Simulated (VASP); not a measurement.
Input of a VASP 6.6.1 run:

File INCAR:

```
SYSTEM = RuBrCl
  PREC = Accurate
  ENCUT = 520
  EDIFF = 1E-7
  ISMEAR = -1
  SIGMA = 0.02
  LREAL = .False.
  LASPH = .True.
  NELM = 80
  ALGO = Normal
  ISIF = 2
  LWAVE = .False.
  LCHARG = .True.
  LDIPOL = .True.
  IDIPOL = 3
  DIPOL = 0.5 0.5 0.296
  GGA = CA
  LELF = .True.
  LVHAR = .True.
  LVACPOTAV = .True.
  NBANDS = 21
```

File KPOINTS:

```
Automatic mesh
0
Gamma
  12 12 1
  0 0 0
```

Contents of POSCAR:

```
RuBrCl
1.0
    3.4483149246      0.0000000000      0.0000000000
   -1.7241574623      2.9863283250      0.0000000000
    0.0000000000      0.0000000000     30.4143633616
Ru Cl Br
1 1 1
Direct
    0.3333333333      0.6666666667      0.2900702319
    0.6666666667      0.3333333333      0.3484652669
    0.6666666667      0.3333333333      0.2492029582
```

Potentials or basis: VASP PAW LDA potentials, release 64 (Ru_pv, Cl, Br).

Launch:

```console
$ cat potpaw_LDA.64/Ru_pv/POTCAR potpaw_LDA.64/Cl/POTCAR potpaw_LDA.64/Br/POTCAR > POTCAR
$ mpirun -np 1 vasp_std > vasp.out
```

Estimate the largest force.

0.060 eV/Å.

Predict the band gap on the k mesh.

0.39 eV, indirect (least direct gap 0.65 eV).

Forces on the atoms (eV/Å):
```
Ru   0.000  0.000  0.049
Cl   0.000  0.000  0.011
Br   0.000  0.000 -0.060
```

Cost: the LDA single point behind this (3 atoms in its input) took 2.1 min of wall time on one MPI rank of Intel Xeon 6975P-C (Granite Rapids). The host was shared with other jobs.
